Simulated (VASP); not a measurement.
# Li5Cu in VASP: notebook

The runs below take Li5Cu through single point, with r2SCAN.

All numbers are computed with VASP 6.6.1; they aren't measurements. Logs are shortened: lines on timing, memory, paths and dates and some standing lists are left out, and cuts for length are marked.

## (1) The cell of the first run

The cell holds a slab with vacuum, 6 atoms: a = 3.477 Å, b = 3.477 Å, c = 25.954 Å, α = 90.00°, β = 90.00°, γ = 90.00°.

## (2) Single point, r2SCAN

POSCAR

```
Li5Cu
1.0
    3.4770929272      0.0000000000      0.0000000000
    0.0000000000      3.4770929272      0.0000000000
    0.0000000000      0.0000000000     25.9541858545
Li Cu
5 1
Direct
    0.5000000000      0.5000000000      0.3275001592
    0.0000000000      0.0000000000      0.3944853644
    0.5000000000      0.5000000000      0.4630996084
    0.0000000000      0.0000000000      0.5280271071
    0.5000000000      0.5000000000      0.6069028326
    0.5000000000      0.5000000000      0.6987699992
```

INCAR.step1

```
PREC = Accurate
ENCUT = 520
ISMEAR = 0
SIGMA = 0.1
LREAL = False
LASPH = True
NELM = 100
LDIPOL = True
IDIPOL = 3
DIPOL = 0.5 0.5 0.503
NBANDS = 22
GGA = PE
ALGO = Normal
EDIFF = 1E-4
LWAVE = True
LCHARG = False
```

INCAR.step2

```
PREC = Accurate
ENCUT = 520
EDIFF = 1E-6
ISMEAR = 0
SIGMA = 0.1
LREAL = False
LASPH = True
NELM = 100
ALGO = Normal
ISIF = 2
LWAVE = False
LCHARG = True
LDIPOL = True
IDIPOL = 3
DIPOL = 0.5 0.5 0.503
METAGGA = R2SCAN
LMIXTAU = True
LELF = True
LVHAR = True
LVACPOTAV = True
NBANDS = 22
ISTART = 1
```

KPOINTS

```
regular mesh
0
Gamma
  8 8 1
```

Potentials or basis: VASP PAW PBE potentials, release 64 (Li_sv, Cu).

Launch:

```console
$ cat potpaw_PBE.64/Li_sv/POTCAR potpaw_PBE.64/Cu/POTCAR > POTCAR
$ cp INCAR.step1 INCAR
$ mpirun -np 1 vasp_std > vasp.out
$ cp INCAR.step2 INCAR
$ mpirun -np 1 vasp_std > vasp.out
```

OUTCAR:

```text
PREC = Accurate
   ENCUT = 520
   EDIFF = 1E-6
   ISMEAR = 0
   LREAL = False
   LASPH = True
   NELM = 100
   ISIF = 2
   METAGGA = R2SCAN
   ISTART = 1

 ion  position               nearest neighbor table
   1  0.500  0.500  0.328-
   2  0.000  0.000  0.394-
   3  0.500  0.500  0.463-
   4  0.000  0.000  0.528-
   5  0.500  0.500  0.607-   6 2.38
   6  0.500  0.500  0.699-   5 2.38

  LATTYP: Found a simple tetragonal cell.
 ALAT       =     3.4770929272
 C/A-ratio  =     7.4643348331

  Lattice vectors:

 A1 = (   3.4770929272,   0.0000000000,   0.0000000000)
 A2 = (   0.0000000000,   3.4770929272,   0.0000000000)
 A3 = (   0.0000000000,   0.0000000000,  25.9541858545)

Analysis of symmetry for initial positions (statically):
=====================================================================
 Subroutine PRICEL returns:
 Original cell was already a primitive cell.

 Routine SETGRP: Setting up the symmetry group for a
 simple tetragonal supercell.

 Subroutine GETGRP returns: Found  8 space group operations
 (whereof  8 operations were pure point group operations)
 out of a pool of 16 trial point group operations.

The static configuration has the point symmetry C_4v.

Analysis of symmetry for dynamics (positions and initial velocities):
=====================================================================
 Subroutine PRICEL returns:
 Original cell was already a primitive cell.

 Routine SETGRP: Setting up the symmetry group for a
 simple tetragonal supercell.

 Subroutine GETGRP returns: Found  8 space group operations
 (whereof  8 operations were pure point group operations)
 out of a pool of 16 trial point group operations.

The dynamic configuration has the point symmetry C_4v.

 Subroutine INISYM returns: Found  8 space group operations
 (whereof  8 operations are pure point group operations),
 and found     1 'primitive' translations

----------------------------------------------------------------------------------------

                                     Primitive cell

  volume of cell :     313.7907

  direct lattice vectors                    reciprocal lattice vectors
     3.477092927  0.000000000  0.000000000     0.287596570  0.000000000  0.000000000
     0.000000000  3.477092927  0.000000000     0.000000000  0.287596570  0.000000000
     0.000000000  0.000000000 25.954185855     0.000000000  0.000000000  0.038529430

  length of vectors
     3.477092927  3.477092927 25.954185855     0.287596570  0.287596570  0.038529430

  position of ions in fractional coordinates (direct lattice)
     0.500000000  0.500000000  0.327500159
     0.000000000  0.000000000  0.394485364
     0.500000000  0.500000000  0.463099608
     0.000000000  0.000000000  0.528027107
     0.500000000  0.500000000  0.606902833
     0.500000000  0.500000000  0.698769999

  ion indices of the primitive-cell ions
   primitive index   ion index
                 1           1
                 2           2
                 3           3
                 4           4
                 5           5
                 6           6

----------------------------------------------------------------------------------------

 KPOINTS: regular mesh

Automatic generation of k-mesh.
 Grid dimensions read from file:
 generate k-points for:    8    8    1

 Generating k-lattice:

  Cartesian coordinates                     Fractional coordinates (reciprocal lattice)
     0.035949571  0.000000000  0.000000000     0.125000000  0.000000000  0.000000000
     0.000000000  0.035949571  0.000000000     0.000000000  0.125000000  0.000000000
     0.000000000  0.000000000  0.038529430     0.000000000  0.000000000  1.000000000

  Length of vectors
     0.035949571  0.035949571  0.038529430

  Shift w.r.t. Gamma in fractional coordinates (k-lattice)
     0.000000000  0.000000000  0.000000000

 Subroutine IBZKPT returns following result:
 ===========================================

 Found     15 irreducible k-points:

 Following reciprocal coordinates:
            Coordinates               Weight
  0.000000  0.000000  0.000000      1.000000
  0.125000  0.000000  0.000000      4.000000
  0.250000  0.000000  0.000000      4.000000
  0.375000  0.000000  0.000000      4.000000
  0.500000  0.000000  0.000000      2.000000
  0.125000  0.125000  0.000000      4.000000
  0.250000  0.125000  0.000000      8.000000
  0.375000  0.125000  0.000000      8.000000
  0.500000  0.125000  0.000000      4.000000
  0.250000  0.250000  0.000000      4.000000
  0.375000  0.250000  0.000000      8.000000
  0.500000  0.250000  0.000000      4.000000
  0.375000  0.375000  0.000000      4.000000
  0.500000  0.375000  0.000000      4.000000
  0.500000  0.500000  0.000000      1.000000
   k-points           NKPTS =     15   k-points in BZ     NKDIM =     15   number of bands    NBANDS=     22
   number of dos      NEDOS =    301   number of ions     NIONS =      6
   total plane-waves  NPLWV = 153664
   dimension x,y,z NGX =    28 NGY =   28 NGZ =  196
   dimension x,y,z NGXF=    56 NGYF=   56 NGZF=  392
   ions per type =               5   1
   NGX,Y,Z   is equivalent  to a cutoff of  13.39, 13.39, 12.55 a.u.
   NGXF,Y,Z  is equivalent  to a cutoff of  26.77, 26.77, 25.11 a.u.
 SYSTEM =  unknown system
   PREC   = accura    normal or accurate (medium, high low for compatibility)
   ISTART =      1    job   : 0-new  1-cont  2-samecut
   ICHARG =      0    charge: 1-file 2-atom 10-const
   ISPIN  =      1    spin polarized calculation?
   LNONCOLLINEAR =      F non collinear calculations
   LSORBIT =      F    spin-orbit coupling
   LASPH  =      T    aspherical Exc in radial PAW
   ENCUT  =  520.0 eV  38.22 Ry    6.18 a.u.   6.47  6.47 48.26*2*pi/ulx,y,z
   NELM   =    100;   NELMIN=  2; NELMDL=  0     # of ELM steps
   EDIFF  = 0.1E-05   stopping-criterion for ELM
   LREAL  =      F    real-space projection
[... 7 lines left out ...]
   TEBEG  =    0.0;   TEEND  =   0.0 temperature during run
   PSTRESS=    0.0 pullay stress
   NELECT =      26.0000    total number of electrons
   NUPDOWN=      -1.0000    fix difference up-down
   EMIN   =  10.00;   EMAX   =-10.00  energy-range for DOS
   EFERMI =   0.00;   METHOD = LEGACY
   ISMEAR =     0;   SIGMA  =   0.10  broadening in eV -4-tet -1-fermi 0-gaus
   EFERMI_NEDOS =   21; number of points for ismear=-14 and -15
   IALGO  =     38    algorithm
   IMIX   =      4    mixing-type and parameters
     AMIX     =   0.40;   BMIX     =  1.00
     AMIX_MAG =   1.60;   BMIX_MAG =  1.00
  volume/ion in A,a.u.               =      52.30       352.93
  Fermi-wavevector in a.u.,A,eV,Ry     =   0.713706  1.348709  6.930482  0.509376
  Thomas-Fermi vector in A             =   1.801414
   LORBIT       =      0    0 simple, 1 ext, 2 COOP (PROOUT), +10 PAW based schemes
   METAGGA = R2SCAN    functional components
   LHFCALC =     F    Hartree Fock is set to
   AEXX    =    0.0000 exact exchange contribution
   IVDW    =     0    specifies the selected vdW correction
   LEPSILON=     F    determine dielectric tensor
   LRPA    =     F    only Hartree local field effects (RPA)
 non-spin polarized calculation
 Gauss-broadening in eV      SIGMA  =   0.10
  energy-cutoff  :      520.00
  volume of cell :      313.79
 maximum number of plane-waves:      8529
 NGX is ok and might be reduce to    28

 number of electron      26.0000047 magnetization

 dipolmoment           0.000000      0.000000      0.080861 electrons x Angstroem

 Free energy of the ion-electron system (eV)
  ---------------------------------------------------
  ext. energy  EPLUGINS =         0.00000000
  ---------------------------------------------------
  free energy    TOTEN  =       -19.85812282 eV

  energy without entropy =      -19.84768478  energy(sigma->0) =      -19.85290380

 E-fermi :  -1.6832     XC(G=0):  -3.8601

 val. band max:       -1.7225708074   @ k =   0.5000   0.0000   0.0000
 cond. band min:      -1.6356616553   @ k =   0.5000   0.1250   0.0000
 fundamental gap:      0.0869091521
 Fermi energy:        -1.6832485751

 k-point     1 :       0.0000    0.0000    0.0000
  band No.  band energies     occupation
      1     -50.6649      2.00000
      2     -50.2822      2.00000
      3     -50.0567      2.00000
      4     -49.9455      2.00000
      5     -49.9230      2.00000
      6      -5.3021      2.00000
[... 14 lines left out ...]
     21       4.3020      0.00000
     22       4.5830      0.00000

 k-point     2 :       0.1250    0.0000    0.0000
  band No.  band energies     occupation
      1     -50.6647      2.00000
      2     -50.2819      2.00000
      3     -50.0564      2.00000
      4     -49.9450      2.00000
      5     -49.9230      2.00000
      6      -5.1392      2.00000
[... 14 lines left out ...]
     21       3.6575      0.00000
     22       4.1450      0.00000

 k-point     3 :       0.2500    0.0000    0.0000
  band No.  band energies     occupation
      1     -50.6642      2.00000
      2     -50.2815      2.00000
      3     -50.0557      2.00000
      4     -49.9440      2.00000
      5     -49.9233      2.00000
      6      -4.6538      2.00000
[... 14 lines left out ...]
     21       3.0657      0.00000
     22       3.3829      0.00000
[... 251 lines left out ...]
 k-point    14 :       0.5000    0.3750    0.0000
  band No.  band energies     occupation
      1     -50.6623      2.00000
      2     -50.2797      2.00000
      3     -50.0535      2.00000
      4     -49.9412      2.00000
      5     -49.9226      2.00000
      6      -3.3777      2.00000
[... 14 lines left out ...]
     21       2.5327      0.00000
     22       3.0872      0.00000

 k-point    15 :       0.5000    0.5000    0.0000
  band No.  band energies     occupation
      1     -50.6621      2.00000
      2     -50.2795      2.00000
      3     -50.0533      2.00000
      4     -49.9409      2.00000
      5     -49.9223      2.00000
      6      -3.3621      2.00000
[... 14 lines left out ...]
     21       2.4349      0.00000
     22       2.5547      0.00000

------------------------ aborting loop because EDIFF is reached ----------------------------------------

  FORCE on cell =-STRESS in cart. coord.  units (eV):
  Direction    XX          YY          ZZ          XY          YZ          ZX
  --------------------------------------------------------------------------------------
  -------------------------------------------------------------------------------------
  Total       -2.7619069     -2.7619069      0.0523954      0.0000000      0.0000000      0.0000000
  in kB      -14.1019645    -14.1019645      0.2675248      0.0000000      0.0000000      0.0000000
  external PRESSURE =      -9.3121347 kB  Pullay stress =       0.0000000 kB

 VOLUME and BASIS-vectors are now :
 -----------------------------------------------------------------------------
  energy-cutoff  :      520.00
  volume of cell :      313.79
      direct lattice vectors                 reciprocal lattice vectors
     3.477092927  0.000000000  0.000000000     0.287596570  0.000000000  0.000000000
     0.000000000  3.477092927  0.000000000     0.000000000  0.287596570  0.000000000
     0.000000000  0.000000000 25.954185855     0.000000000  0.000000000  0.038529430

 POSITION                                       TOTAL-FORCE (eV/Angst)
 -----------------------------------------------------------------------------------
      1.73855      1.73855      8.50000        -0.000000     -0.000000     -0.041939
      0.00000      0.00000     10.23855         0.000000      0.000000      0.081634
      1.73855      1.73855     12.01937         0.000000      0.000000      0.016032
      0.00000      0.00000     13.70451         0.000000      0.000000     -0.018301
      1.73855      1.73855     15.75167         0.000000      0.000000     -0.019699
      1.73855      1.73855     18.13601         0.000000     -0.000000     -0.017727
 -----------------------------------------------------------------------------------
    total drift:                                0.000000      0.000000      0.103233

  FREE ENERGIE OF THE ION-ELECTRON SYSTEM (eV)
  ---------------------------------------------------
  free  energy   TOTEN  =       -19.8581228198 eV

  energy  without entropy=      -19.8476847800  energy(sigma->0) =      -19.85290380

 vacuum level on the upper side and lower side of the slab         2.468         1.260
```

It took 8.6 min on 1 thread of Intel Xeon 6975P-C (Granite Rapids), shared host; peak memory 0.45 GiB.

What came out:

```
Free energy            : -19.8581 eV
Largest force          : 0.082 eV/Å
Band gap on the k mesh : zero (bands 13 and 14 overlap by 2.84 eV)
```

Forces on the atoms (eV/Å):
```
Li   0.000  0.000 -0.042
Li   0.000  0.000  0.082
Li   0.000  0.000  0.016
Li   0.000  0.000 -0.018
Li   0.000  0.000 -0.020
Cu   0.000  0.000 -0.018
```

Caveat: the cutoff is under 1.25 times the usual one of these potentials, so pressure, stress and relaxed cells hold a basis-set (Pulay) error; the PAW data sets were made with another functional, which shifts forces and pressure a little.

## (3) Single point, r2SCAN

POSCAR

```
Li5Cu
1.0
    3.4770929272      0.0000000000      0.0000000000
    0.0000000000      3.4770929272      0.0000000000
    0.0000000000      0.0000000000     25.9541858545
Li Cu
5 1
Direct
    0.5000000000      0.5000000000      0.3275001592
    0.0000000000      0.0000000000      0.3944853644
    0.5000000000      0.5000000000      0.4597650199
    0.0000000000      0.0000000000      0.5316770073
    0.5000000000      0.5000000000      0.6008379977
    0.0000000000      0.0000000000      0.6286158058
```

INCAR.step1

```
ALGO = Normal
DIPOL = 0.5 0.5 0.490
EDIFF = 1E-4
ENCUT = 520
GGA = PE
IDIPOL = 3
ISMEAR = 0
LASPH = T
LCHARG = F
LDIPOL = T
LREAL = F
LWAVE = T
NBANDS = 22
NELM = 60
PREC = Accurate
SIGMA = 0.1
```

INCAR.step2

```
ALGO = Normal
DIPOL = 0.5 0.5 0.490
EDIFF = 1E-7
ENCUT = 520
IDIPOL = 3
ISIF = 2
ISMEAR = 0
ISTART = 1
LASPH = T
LCHARG = T
LDIPOL = T
LELF = T
LMIXTAU = T
LREAL = F
LVACPOTAV = T
LVHAR = T
LWAVE = F
METAGGA = R2SCAN
NBANDS = 22
NELM = 60
PREC = Accurate
SIGMA = 0.1
```

KPOINTS

```
k-points
0
Gamma
  8 8 1
```

Potentials or basis: VASP PAW PBE potentials, release 64 (Li_sv, Cu).

Launch:

```console
$ cat potpaw_PBE.64/Li_sv/POTCAR potpaw_PBE.64/Cu/POTCAR > POTCAR
$ cp INCAR.step1 INCAR
$ mpirun -np 1 vasp_std > vasp.out
$ cp INCAR.step2 INCAR
$ mpirun -np 1 vasp_std > vasp.out
```

Run time: 16 min. Hardware: 1 thread of Intel Xeon 6975P-C (Granite Rapids), shared host; peak memory 0.47 GiB.

The run converged. Its results:

```
Free energy            : -21.1929 eV
Largest force          : 0.052 eV/Å
Band gap on the k mesh : zero (bands 13 and 14 overlap by 1.58 eV)
```

Forces on the atoms (eV/Å):
```
Li   0.000  0.000  0.007
Li   0.000  0.000  0.052
Li   0.000  0.000 -0.036
Li   0.000  0.000 -0.033
Li   0.000  0.000  0.024
Cu   0.000  0.000 -0.014
```

Levels at points of the mesh, in eV from the Fermi level:
| k point | band 11 | band 12 | band 13 | band 14 | band 15 | band 16 |
| --- | --- | --- | --- | --- | --- | --- |
| (0.00, 0.00, 0.00) | -2.19 | -2.14 | -1.98 | -0.59 | 0.72 | 2.42 |
| (0.50, 0.00, 0.00) | -1.54 | -1.00 | -0.80 | -0.54 | 0.13 | 0.92 |
| (0.50, 0.50, 0.00) | 0.35 | 0.35 | 1.00 | 1.00 | 1.04 | 2.68 |

Caveat: the cutoff is under 1.25 times the usual one of these potentials, so pressure, stress and relaxed cells hold a basis-set (Pulay) error; the PAW data sets were made with another functional, which shifts forces and pressure a little.

The gap in the log of VASP goes by the Fermi energy; the results here count the filled bands.